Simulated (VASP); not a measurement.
Input of a VASP 6.6.1 run:

INCAR

```
PREC     = Accurate       # precision mode
ENCUT    = 750            # plane-wave cutoff, eV
EDIFF    = 1E-6           # SCF threshold, eV
ISMEAR   = 0              # smearing method
SIGMA    = 0.2            # smearing width, eV
LREAL    = F              # projectors in reciprocal space
LASPH    = T              # aspherical terms in the spheres
NELM     = 200            # most SCF steps
ALGO     = Normal         # electronic algorithm
ISIF     = 2              # what is computed and relaxed
LWAVE    = F              # write WAVECAR
LCHARG   = F              # write CHGCAR
GGA      = PE             # functional
NBANDS   = 26             # bands
GGA_COMPAT= F            
LMAXMIX  = 6              # l up to which the mixer works
```

The input KPOINTS:

```
regular mesh
0
Gamma
  4 4 3
```

POSCAR

```
LiLaCdAs2
1.0
    4.5688358483      0.0000000000      0.0000000000
   -2.2844179241      3.9567279103      0.0000000000
    0.0000000000      0.0000000000      7.4336435575
Li La Cd As
1 1 1 2
Direct
    0.0000000000      0.0000000000      0.5000000000
    0.6666666667      0.3333333333      0.5000000000
    0.3333333333      0.6666666667      0.0000000000
    0.0000000000      0.0000000000      0.2080609818
    0.0000000000      0.0000000000      0.7919390182
```

Potentials or basis: VASP PAW PBE potentials, release 64 (Li_sv, La, Cd, As).

The run is started by

```sh
$ cat potpaw_PBE.64/Li_sv/POTCAR potpaw_PBE.64/La/POTCAR potpaw_PBE.64/Cd/POTCAR potpaw_PBE.64/As/POTCAR > POTCAR
$ mpirun -np 1 vasp_std > vasp.out
```

**Question.** What does it give for the pressure?

**Answer.** -0.3 GPa.

**Question.** What does it give for the band gap on the k mesh?

**Answer.** Zero (bands 18 and 19 overlap by 0.07 eV).

**Question.** Estimate the largest force.

**Answer.** 0.032 eV/Å.

Forces in eV/Å, atoms in the order of the input:
```
Li   0.000  0.000  0.000
La   0.000  0.000  0.000
Cd   0.000  0.000  0.000
As   0.000  0.000 -0.032
As   0.000  0.000  0.032
```

Caveat: the k points lie up to 0.40 Å⁻¹ apart; semilocal functionals underestimate gaps, and a narrow one can read as zero; spin-orbit coupling is left out, which moves the levels of the heavy elements.

Run time: the PBE single point behind this (5 atoms in its input) took 1.8 min on one MPI rank of Intel Xeon 8481C. The host was shared with other jobs, which can slow a run.
